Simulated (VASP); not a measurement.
Wanted: the native input for a VASP 6.6.1 run.

```yaml
Task: single point
Functional: r2SCAN
Potentials_or_basis: VASP PAW PBE potentials, release 64 (W_sv)
Cutoff: 520 eV
k_mesh: 18 × 18 × 5
Occupations: gaussian, width 0.1 eV
Spin: no spin polarisation
Dipole_correction: no
Further_INCAR_settings: ALGO = Normal; EDIFF = 1e-06; NBANDS = 36
```

The system is W.

```
CELL_PARAMETERS angstrom
2.76413 0.00000 0.00000
-1.38207 2.39381 0.00000
0.00000 0.00000 9.83162
ATOMIC_POSITIONS crystal
W 0.00000 0.00000 0.00000
W 0.33333 0.66667 0.25000
W 0.00000 0.00000 0.50000
W 0.66667 0.33333 0.75000
```

This isn't the form of W at room conditions, which is bcc.

These files were run (other wordings do the same):

POSCAR

```
W
1.0
    2.7641322193      0.0000000000      0.0000000000
   -1.3820661096      2.3938087213      0.0000000000
    0.0000000000      0.0000000000      9.8316156544
W
4
Direct
    0.0000000000      0.0000000000      0.0000000000
    0.3333333333      0.6666666667      0.2500000000
    0.0000000000      0.0000000000      0.5000000000
    0.6666666667      0.3333333333      0.7500000000
```

INCAR.step1

```
SYSTEM = W
ALGO     = Normal         ! electronic algorithm
EDIFF    = 1E-4           ! SCF threshold, eV
ENCUT    = 520            ! plane-wave cutoff, eV
GGA      = PE             ! functional
ISMEAR   = 0              ! smearing method
LASPH    = .TRUE.         ! aspherical terms in the spheres
LCHARG   = .FALSE.        ! write CHGCAR
LREAL    = .FALSE.        ! projectors in reciprocal space
LWAVE    = .TRUE.         ! write WAVECAR
NBANDS   = 36             ! bands
NELM     = 80             ! most SCF steps
PREC     = Accurate       ! precision mode
SIGMA    = 0.1            ! smearing width, eV
```

INCAR.step2

```
SYSTEM = W
ALGO     = Normal         ! electronic algorithm
EDIFF    = 1E-6           ! SCF threshold, eV
ENCUT    = 520            ! plane-wave cutoff, eV
ISIF     = 2              ! what is computed and relaxed
ISMEAR   = 0              ! smearing method
ISTART   = 1            
LASPH    = .TRUE.         ! aspherical terms in the spheres
LCHARG   = .FALSE.        ! write CHGCAR
LMIXTAU  = .TRUE.       
LREAL    = .FALSE.        ! projectors in reciprocal space
LWAVE    = .FALSE.        ! write WAVECAR
METAGGA  = R2SCAN         ! meta-GGA
NBANDS   = 36             ! bands
NELM     = 80             ! most SCF steps
PREC     = Accurate       ! precision mode
SIGMA    = 0.1            ! smearing width, eV
```

KPOINTS

```
k-points
0
G
  18 18 5
  0 0 0
```

Potentials or basis: VASP PAW PBE potentials, release 64 (W_sv).

Command:

```console
$ cat potpaw_PBE.64/W_sv/POTCAR > POTCAR
$ cp INCAR.step1 INCAR
$ mpirun -np 1 vasp_std > vasp.out
$ cp INCAR.step2 INCAR
$ mpirun -np 1 vasp_std > vasp.out
```

Results of the run:

* Pressure: 1.1 GPa
* Band gap on the k mesh: zero (bands 28 and 29 overlap by 2.06 eV)

Caveat: the PAW data sets were made with another functional, which shifts forces and pressure a little; spin-orbit coupling is left out, which moves the levels of the heavy elements.

It took 13 min on 1 thread of Intel Xeon 8481C, on a shared host, peak memory 0.34 GiB.
